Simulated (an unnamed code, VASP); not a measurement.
One calculation of Si, two programs

```
CELL_PARAMETERS angstrom
3.91603 0.00000 0.00000
-1.95802 3.39139 0.00000
0.00000 0.00000 6.22835
ATOMIC_POSITIONS crystal
Si 0.33333 0.66667 0.06051
Si 0.66667 0.33333 0.56051
Si 0.33333 0.66667 0.43949
Si 0.66667 0.33333 0.93949
```

Alike in both runs: task single point; functional LDA; k mesh 12 × 12 × 6; occupations gaussian, width 0.02 eV; no spin polarisation.

|  | VASP | unnamed code |
| --- | --- | --- |
| version | VASP 6.6.1 | unnamed code |
| potentials or method | VASP PAW LDA potentials, release 64 (Si) | scalar-relativistic, plane waves, PAW |
| plane-wave cutoff (eV) | 520 | 420 |
| valence electrons in the cell | 16 | 16 |

|  | VASP | unnamed code | unnamed code less VASP |
| --- | --- | --- | --- |
| gap on the k mesh at the Fermi level (eV) | 0.23 | 0.23 | +0.001 |
| least direct gap on the mesh (eV) | 0.46 | 0.45 | -0.008 |
| pressure (GPa) | -4.1 | -4.2 | -0.03 |
| traceless stress, the component that is largest in VASP (GPa) | 4.22 | 4.19 | -0.024 |

LDA's correlation is that of Perdew and Zunger in VASP and of Perdew and Wang (1992) in the unnamed code.

Cost of the runs:

|  | VASP | unnamed code |
| --- | --- | --- |
| wall time | not given | 7.7 s |
| run on | 1 core | 1 thread |
| processor | Intel Xeon Platinum 8375C (Ice Lake) | Arm Neoverse V1 |
| launch command | `mpirun -np 1 vasp_std > vasp.out` | `dft run input.yaml --threads 1 --pin off --max-ram 2560MiB --backend cpu --events-out ev --progress --plain --runs-dir out` |

Each run was timed once on a host shared with other jobs, which can slow it. A time includes anything else that the run computed. The unnamed code was a development build.
